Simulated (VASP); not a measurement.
A run of VASP 6.6.1:

Contents of INCAR:

```
PREC = Accurate
ENCUT = 520
EDIFF = 1E-7
ISMEAR = 1
SIGMA = 0.1
LREAL = F
LASPH = T
NELM = 100
ALGO = Normal
ISIF = 2
LWAVE = F
LCHARG = F
GGA = CA
NBANDS = 32
```

The input KPOINTS:

```
Automatic mesh
0
Gamma
  3 3 3
```

Contents of POSCAR:

```
La3Pb
1.0
    5.1089100000      0.0397200000     -0.0183800000
    0.0397200000      5.0481200000      0.1118100000
   -0.0183800000      0.1118100000      5.0654100000
La Pb
3 1
Direct
    0.4755069950      0.5307662269      0.9932270214
    0.5172000000      0.9992900000      0.4976500000
    0.0268500000      0.4918600000      0.5118100000
    0.9739500000      0.0021900000      0.0210400000
```

Potentials or basis: VASP PAW LDA potentials, release 64 (La, Pb_d).

Run with:

```sh
$ cat potpaw_LDA.64/La/POTCAR potpaw_LDA.64/Pb_d/POTCAR > POTCAR
$ mpirun -np 1 vasp_std > vasp.out
```

Hardware: 1 thread of Intel(R) Xeon(R) Platinum 8375C CPU @ 2.90GHz (Ice Lake), with other jobs on the host.

Q: Estimate the wall time of this run.

A: Wall time 66 s on 1 thread of Intel(R) Xeon(R) Platinum 8375C CPU @ 2.90GHz (Ice Lake), on a shared host, peak memory 0.23 GiB. Counts: scf iterations 17, k points 14.
